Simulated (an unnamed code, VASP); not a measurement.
## BaO: VASP beside the unnamed code

File INCAR:

```
ALGO = Normal
EDIFF = 1E-6
ENCUT = 1340
GGA = PE
GGA_COMPAT = F
ISIF = 2
ISMEAR = 0
LASPH = T
LCHARG = F
LREAL = F
LWAVE = F
NBANDS = 15
NELM = 120
PREC = Accurate
SIGMA = 0.1
```

The input KPOINTS:

```
k-points
0
Gamma
  6 6 6
```

File POSCAR:

```
BaO
1.0
    0.0000000000      2.8753253551      2.8753253551
    2.8753253551      0.0000000000      2.8753253551
    2.8753253551      2.8753253551      0.0000000000
Ba O
1 1
Direct
    0.0000000000      0.0000000000      0.0000000000
    0.5000000000      0.5000000000      0.5000000000
```

Input for the unnamed code:

```yaml
crystal:
  lattice:
    - [0.0, 2.8753253551, 2.8753253551]
    - [2.8753253551, 0.0, 2.8753253551]
    - [2.8753253551, 2.8753253551, 0.0]
  atoms:
    - { symbol: Ba, position: [0.0, 0.0, 0.0] }
    - { symbol: O, position: [0.5, 0.5, 0.5] }
basis:
  ecutwfc: 420
kpoints:
  mp_grid: { grid: [6, 6, 6] }
hamiltonian:
  xc: pbe
scf:
  occupations: { method: gaussian, width: 0.1 }
output:
  forces: true
  stress: true
  eigenvalues: true
```

Alike in both runs: task single point; functional PBE; k mesh 6 × 6 × 6; occupations gaussian, width 0.1 eV; no spin polarisation.

|  | VASP | unnamed code |
| --- | --- | --- |
| version | VASP 6.6.1 | unnamed code |
| potentials or method | VASP PAW PBE potentials, release 64 (Ba_sv, O_h) | scalar-relativistic, plane waves, PAW |
| plane-wave cutoff (eV) | 1340 | 420 |
| valence electrons in the cell | 16 | 16 |

|  | VASP | unnamed code | unnamed code less VASP |
| --- | --- | --- | --- |
| gap on the k mesh at the Fermi level (eV) | 2.29 | 2.34 | +0.053 |
| least direct gap on the mesh (eV) | 2.29 | 2.34 | +0.053 |
| pressure (GPa) | -4.2 | -5.2 | -1.01 |

Spin-orbit coupling is off throughout.
